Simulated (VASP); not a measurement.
# TmI4 (Fmmm) in VASP: relaxation of cell and atoms with PBE

Aim: the relaxation of cell and atoms of TmI4 with PBE.

All numbers are computed with VASP 6.6.1; they aren't measurements. Logs are shortened: lines on timing, memory, paths and dates and some standing lists are left out, and cuts for length are marked.

## 1. The cell of the first run

Symmetry: Fmmm, No. 69, orthorhombic system. Conventional cell: a = 6.043 Å, b = 11.476 Å, c = 12.893 Å, α = 90.00°, β = 90.00°, γ = 90.00°. Tm (site symmetry mmm) has 4 I at 2.97 Å within 3.9 Å. I (site symmetry m) has 4 I at 2.60 to 3.33 Å and 1 Tm at 2.97 Å within 3.4 Å.

The cell was generated, and may not be a known phase.

## 2. Relaxation of cell and atoms, PBE

Input file INCAR:

```
ALGO     = Normal         # electronic algorithm
EDIFF    = 1E-7           # SCF threshold, eV
EDIFFG   = -0.08          # ionic threshold
ENCUT    = 500            # plane-wave cutoff, eV
GGA      = PE             # functional
GGA_COMPAT= F            
IBRION   = 2              # ionic algorithm
ISIF     = 3              # what is computed and relaxed
ISMEAR   = 0              # smearing method
LASPH    = T              # aspherical terms in the spheres
LCHARG   = F              # write CHGCAR
LMAXMIX  = 6              # l up to which the mixer works
LREAL    = F              # projectors in reciprocal space
LWAVE    = F              # write WAVECAR
NELM     = 200            # most SCF steps
NELMIN   = 4            
NSW      = 36             # ionic steps
PREC     = Accurate       # precision mode
SIGMA    = 0.2            # smearing width, eV
```

Input file KPOINTS:

```
k-points
0
Gamma
  3 3 3
```

Input file POSCAR:

```
TmI4
1.0
    0.0000000000      5.7381918800      6.4464925600
    3.0213227400      0.0000000000      6.4464925600
    3.0213227400      5.7381918800      0.0000000000
Tm I
1 4
Direct
    0.0000000000      0.0000000000      0.0000000000
    0.6796937600      0.9064857000      0.0935143000
    0.3203062400      0.0935143000      0.9064857000
    0.9064857000      0.6796937600      0.3203062400
    0.0935143000      0.3203062400      0.6796937600
```

Potentials or basis: VASP PAW PBE potentials, release 64 (Tm_3, I), 4f in core.

The run is started by

```console
> cat potpaw_PBE.64/Tm_3/POTCAR potpaw_PBE.64/I/POTCAR > POTCAR
> mpirun -np 1 vasp_std > vasp.out
```

OUTCAR:

```text
EDIFF = 1E-7
   EDIFFG = -0.08
   ENCUT = 500
   GGA = PE
   IBRION = 2
   ISIF = 3
   ISMEAR = 0
   LASPH = T
   LREAL = F
   NELM = 200
   NELMIN = 4
   NSW = 36
   PREC = Accurate

 ion  position               nearest neighbor table
   1  0.000  0.000  0.000-   2 2.97   3 2.97   4 2.97   5 2.97
   2  0.680  0.906  0.094-   4 2.60   1 2.97   5 3.22   5 3.22   3 3.33
   3  0.320  0.094  0.906-   5 2.60   1 2.97   4 3.22   4 3.22   2 3.33
   4  0.906  0.680  0.320-   2 2.60   1 2.97   3 3.22   3 3.22   5 3.33
   5  0.094  0.320  0.680-   3 2.60   1 2.97   2 3.22   2 3.22   4 3.33

  LATTYP: Found a face centered orthorhombic cell.
 ALAT       =     6.0426454800
 B/A-ratio  =     1.8992316855
 C/A-ratio  =     2.1336656540

  Lattice vectors:

 A1 = (   0.0000000000,   5.7381918800,   6.4464925600)
 A2 = (   3.0213227400,   0.0000000000,   6.4464925600)
 A3 = (   3.0213227400,   5.7381918800,   0.0000000000)

Analysis of symmetry for initial positions (statically):
=====================================================================
 Subroutine PRICEL returns:
 Original cell was already a primitive cell.

 Routine SETGRP: Setting up the symmetry group for a
 face centered orthorhombic supercell.

 Subroutine GETGRP returns: Found  8 space group operations
 (whereof  8 operations were pure point group operations)
 out of a pool of  8 trial point group operations.

The static configuration has the point symmetry D_2h.

Analysis of symmetry for dynamics (positions and initial velocities):
=====================================================================
 Subroutine PRICEL returns:
 Original cell was already a primitive cell.

 Routine SETGRP: Setting up the symmetry group for a
 face centered orthorhombic supercell.

 Subroutine GETGRP returns: Found  8 space group operations
 (whereof  8 operations were pure point group operations)
 out of a pool of  8 trial point group operations.

The dynamic configuration has the point symmetry D_2h.

 Subroutine INISYM returns: Found  8 space group operations
 (whereof  8 operations are pure point group operations),
 and found     1 'primitive' translations

----------------------------------------------------------------------------------------

                                     Primitive cell

  volume of cell :     223.5248

  direct lattice vectors                    reciprocal lattice vectors
     0.000000000  5.738191880  6.446492560    -0.165490430  0.087135462  0.077561557
     3.021322740  0.000000000  6.446492560     0.165490430 -0.087135462  0.077561557
     3.021322740  5.738191880  0.000000000     0.165490430  0.087135462 -0.077561557

  length of vectors
     8.630417857  7.119386029  6.485000937     0.202473372  0.202473372  0.202473372

  position of ions in fractional coordinates (direct lattice)
     0.000000000  0.000000000  0.000000000
     0.679693760  0.906485700  0.093514300
     0.320306240  0.093514300  0.906485700
     0.906485700  0.679693760  0.320306240
     0.093514300  0.320306240  0.679693760

  ion indices of the primitive-cell ions
   primitive index   ion index
                 1           1
                 2           2
                 3           3
                 4           4
                 5           5

----------------------------------------------------------------------------------------

 KPOINTS: k-points

Automatic generation of k-mesh.
 Grid dimensions read from file:
 generate k-points for:    3    3    3

 Generating k-lattice:

  Cartesian coordinates                     Fractional coordinates (reciprocal lattice)
    -0.055163477  0.029045154  0.025853852     0.333333333  0.000000000  0.000000000
     0.055163477 -0.029045154  0.025853852     0.000000000  0.333333333  0.000000000
     0.055163477  0.029045154 -0.025853852    -0.000000000 -0.000000000  0.333333333

  Length of vectors
     0.067491124  0.067491124  0.067491124

  Shift w.r.t. Gamma in fractional coordinates (k-lattice)
     0.000000000  0.000000000  0.000000000

 Subroutine IBZKPT returns following result:
 ===========================================

 Found      8 irreducible k-points:

 Following reciprocal coordinates:
            Coordinates               Weight
  0.000000  0.000000  0.000000      1.000000
  0.333333  0.000000  0.000000      8.000000
  0.333333  0.333333  0.000000      2.000000
 -0.333333  0.333333  0.000000      4.000000
  0.333333  0.000000  0.333333      2.000000
 -0.333333 -0.000000  0.333333      4.000000
  0.000000  0.333333  0.333333      2.000000
 -0.333333  0.333333  0.333333      4.000000
   k-points           NKPTS =      8   k-points in BZ     NKDIM =      8   number of bands    NBANDS=     22
   number of dos      NEDOS =    301   number of ions     NIONS =      5
   total plane-waves  NPLWV = 165888
   dimension x,y,z NGX =    64 NGY =   54 NGZ =   48
   dimension x,y,z NGXF=   128 NGYF=  108 NGZF=   96
   ions per type =               1   4
   NGX,Y,Z   is equivalent  to a cutoff of  12.33, 12.61, 12.31 a.u.
   NGXF,Y,Z  is equivalent  to a cutoff of  24.66, 25.22, 24.61 a.u.
 SYSTEM =  unknown system
   PREC   = accura    normal or accurate (medium, high low for compatibility)
   ISTART =      0    job   : 0-new  1-cont  2-samecut
   ICHARG =      2    charge: 1-file 2-atom 10-const
   ISPIN  =      1    spin polarized calculation?
   LNONCOLLINEAR =      F non collinear calculations
   LSORBIT =      F    spin-orbit coupling
   LASPH  =      T    aspherical Exc in radial PAW
   ENCUT  =  500.0 eV  36.75 Ry    6.06 a.u.  15.74 12.98 11.82*2*pi/ulx,y,z
   NELM   =    200;   NELMIN=  4; NELMDL= -5     # of ELM steps
   EDIFF  = 0.1E-06   stopping-criterion for ELM
   LREAL  =      F    real-space projection
   EDIFFG = -.8E-01   stopping-criterion for IOM
   NSW    =     36    number of steps for IOM
   IBRION =      2    ionic relax: 0-MD 1-quasi-New 2-CG
   NFREE  =      1    steps in history (QN), initial steepest desc. (CG)
   ISIF   =      3    stress and relaxation
   ISYM   =      2    0-nonsym 1-usesym 2-fastsym
   POTIM  = 0.5000    time-step for ionic-motion
   TEBEG  =    0.0;   TEEND  =   0.0 temperature during run
   PSTRESS=    0.0 pullay stress
   NELECT =      37.0000    total number of electrons
   NUPDOWN=      -1.0000    fix difference up-down
   EMIN   =  10.00;   EMAX   =-10.00  energy-range for DOS
   EFERMI =   0.00;   METHOD = LEGACY
   ISMEAR =     0;   SIGMA  =   0.20  broadening in eV -4-tet -1-fermi 0-gaus
   EFERMI_NEDOS =   21; number of points for ismear=-14 and -15
   IALGO  =     38    algorithm
   IMIX   =      4    mixing-type and parameters
     AMIX     =   0.40;   BMIX     =  1.00
     AMIX_MAG =   1.60;   BMIX_MAG =  1.00
  volume/ion in A,a.u.               =      44.70       301.68
  Fermi-wavevector in a.u.,A,eV,Ry     =   0.898877  1.698631 10.993229  0.807980
  Thomas-Fermi vector in A             =   2.021641
   LORBIT       =      0    0 simple, 1 ext, 2 COOP (PROOUT), +10 PAW based schemes
   GGA     = PE    functional components
   LHFCALC =     F    Hartree Fock is set to
   AEXX    =    0.0000 exact exchange contribution
   IVDW    =     0    specifies the selected vdW correction
   LEPSILON=     F    determine dielectric tensor
   LRPA    =     F    only Hartree local field effects (RPA)
 conjugate gradient relaxation of ions
 non-spin polarized calculation
 Gauss-broadening in eV      SIGMA  =   0.20
  energy-cutoff  :      500.00
  volume of cell :      223.52
 maximum number of plane-waves:      5688
   NGX = 31   NGY = 25   NGZ = 23

--------------------------------------- Ionic step        1  -------------------------------------------

 number of electron      37.0000000 magnetization

 Free energy of the ion-electron system (eV)
  ---------------------------------------------------
  ext. energy  EPLUGINS =         0.00000000
  ---------------------------------------------------
  free energy    TOTEN  =        -7.38315433 eV

  energy without entropy =       -7.31980710  energy(sigma->0) =       -7.35148072

------------------------ aborting loop because EDIFF is reached ----------------------------------------

  FORCE on cell =-STRESS in cart. coord.  units (eV):
  Direction    XX          YY          ZZ          XY          YZ          ZX
  --------------------------------------------------------------------------------------
  -------------------------------------------------------------------------------------
  Total       16.3979335     28.7747726      0.7664836      0.0000000      0.0000000      0.0000000
  in kB      117.5368468    206.2513571      5.4939887      0.0000000      0.0000000      0.0000000
  external PRESSURE =     109.7607308 kB  Pullay stress =       0.0000000 kB
[... 98 lines left out ...]
  FREE ENERGIE OF THE ION-ELECTRON SYSTEM (eV)
  ---------------------------------------------------
  free  energy   TOTEN  =       -12.0889680760 eV

  energy  without entropy=      -11.9938197236  energy(sigma->0) =      -12.04139390

 E-fermi :   0.2584     XC(G=0):  -6.2451

 val. band max:        0.2048579885   @ k =  -0.3333   0.3333   0.3333
 cond. band min:       0.2846460573   @ k =  -0.3333  -0.0000   0.3333
 fundamental gap:      0.0797880688
 Fermi energy:         0.2583953395

 k-point     1 :       0.0000    0.0000    0.0000
  band No.  band energies     occupation
      1     -27.5789      2.00000
      2     -27.1838      2.00000
      3     -27.0039      2.00000
      4     -12.0660      2.00000
      5     -11.3957      2.00000
      6     -11.1949      2.00000
[... 174 lines left out ...]
      6     -11.4163      2.00000
[... 14 lines left out ...]
     21       1.9198      0.00000
     22       2.1244      0.00000

[... ionic steps 4 to 14 ...]

--------------------------------------- Ionic step       15  -------------------------------------------

 number of electron      37.0000002 magnetization

------------------------ aborting loop because EDIFF is reached ----------------------------------------

  FORCE on cell =-STRESS in cart. coord.  units (eV):
  Direction    XX          YY          ZZ          XY          YZ          ZX
  --------------------------------------------------------------------------------------
  -------------------------------------------------------------------------------------
  Total        0.0897879     -0.4207743      0.1174214      0.0000000      0.0000000      0.0000000
  in kB        0.3927463     -1.8405328      0.5136198      0.0000000      0.0000000      0.0000000
  external PRESSURE =      -0.3113889 kB  Pullay stress =       0.0000000 kB
[... 63 lines left out ...]
  energy  without entropy=      -13.7714494361  energy(sigma->0) =      -13.84294171

--------------------------------------- Ionic step       17  -------------------------------------------

 number of electron      36.9999999 magnetization

 Free energy of the ion-electron system (eV)
  ---------------------------------------------------
  ext. energy  EPLUGINS =         0.00000000
  ---------------------------------------------------
  free energy    TOTEN  =       -13.91970605 eV

  energy without entropy =      -13.77844928  energy(sigma->0) =      -13.84907766

 E-fermi :  -1.9239     XC(G=0):  -5.4595

 val. band max:       -1.9357342363   @ k =   0.3333   0.3333   0.0000
 cond. band min:      -1.9202021554   @ k =  -0.3333  -0.0000   0.3333
 fundamental gap:      0.0155320809
 Fermi energy:        -1.9239406340

 k-point     1 :       0.0000    0.0000    0.0000
  band No.  band energies     occupation
      1     -27.5635      2.00000
      2     -27.1392      2.00000
      3     -27.1360      2.00000
      4     -13.1770      2.00000
      5     -12.8340      2.00000
      6     -12.8227      2.00000
[... 221 lines left out ...]
  FREE ENERGIE OF THE ION-ELECTRON SYSTEM (eV)
  ---------------------------------------------------
  free  energy   TOTEN  =       -13.9197060521 eV

  energy  without entropy=      -13.7784492752  energy(sigma->0) =      -13.84907766

 reached required accuracy - stopping structural energy minimisation
```

Run time: 8.9 min. Hardware: 1 thread of AMD EPYC 9R45 (Zen 5), shared host; peak memory 0.43 GiB.

What came out:

- Free energy: -13.9197 eV
- Relaxed volume: 77.06 Å³/atom
- Relaxed cell: a = 9.775 Å, b = 6.872 Å, c = 9.389 Å, α = 72.02°, β = 41.97°, γ = 66.01°
- Space group after relaxing (to 0.1 Å): Fmmm (No. 69)
- Energy gained by relaxing: 1307.3 meV/atom
- Ionic steps: 17
- Pressure after relaxing: 0.0 GPa
- Largest force after relaxing: 0.062 eV/Å
- Band gap on the k mesh: zero (an odd number of electrons rules out a gap without spin polarisation)

Forces in eV/Å, atoms in the order of the input:
```
Tm   0.000  0.000  0.000
I    0.000  0.041 -0.047
I    0.000 -0.041  0.047
I    0.000 -0.041 -0.047
I    0.000  0.041  0.047
```

Step by step:
| step | energy change (eV) | largest force (eV/Å) | pressure (GPa) | volume (Å³) |
| --- | --- | --- | --- | --- |
| 1 | 0.0000 | 5.2171 | 10.98 | 223.52 |
| 2 | -4.6098 | 1.5611 | -2.31 | 333.21 |
| 3 | -4.7058 | 1.5129 | -1.31 | 303.84 |
| 4 | -4.7155 | 1.5284 | -1.66 | 311.76 |
| 5 | -6.1767 | 0.6413 | -0.30 | 299.64 |
| 6 | -6.3569 | 0.0759 | 0.79 | 293.36 |
| 7 | -6.3587 | 0.0890 | 1.03 | 292.15 |
| 8 | -6.4384 | 0.1663 | 0.27 | 307.87 |
| 9 | -6.4536 | 0.3545 | -0.35 | 324.50 |
| 10 | -6.4553 | 0.3083 | -0.21 | 320.44 |
| 11 | -6.4887 | 0.1694 | 0.03 | 326.41 |
| 12 | -6.4982 | 0.1231 | 0.29 | 331.75 |
| 13 | -6.5132 | 0.1164 | 0.04 | 345.03 |
| 14 | -6.5173 | 0.1580 | -0.14 | 357.42 |
| 15 | -6.5271 | 0.0951 | -0.03 | 366.28 |
| 16 | -6.5313 | 0.0903 | 0.10 | 375.79 |
| 17 | -6.5366 | 0.0624 | 0.00 | 385.28 |

Final structure:
```
Tm I
1.0
     0.00000    8.26048    5.22559
     4.46274    0.00000    5.22559
     4.46274    8.26048    0.00000
Tm I
1 4
Direct
  0.00000 0.00000 0.00000
  0.68401 0.93262 0.06738
  0.31599 0.06738 0.93262
  0.93262 0.68401 0.31599
  0.06738 0.31599 0.68401
```

Levels at points of the mesh, in eV from the Fermi level:
```csv
k point,band 17,band 18,band 19,band 20,band 21,band 22
"(0.00, 0.00, 0.00)",-0.41,-0.19,-0.05,2.47,3.48,3.60
```

Caveat: the k points lie up to 0.33 Å⁻¹ apart in the final cell, too coarse for converged energies and pressures of a metal; the volume moved by over 15 % at a fixed basis, so the end points are rough; spin-orbit coupling is left out, which moves the levels of the heavy elements; the 4f electrons are frozen in the core, so they carry no moment and show no levels; an odd number of electrons without spin polarisation forces a metal; a magnetic or distorted state may lie lower; the run has no spin polarisation; the relaxation stopped at a loose force limit of 0.08 eV/Å, so its end isn't a converged minimum. Spin polarisation is off, so any magnetic state and its effect on volume and gap are missing.
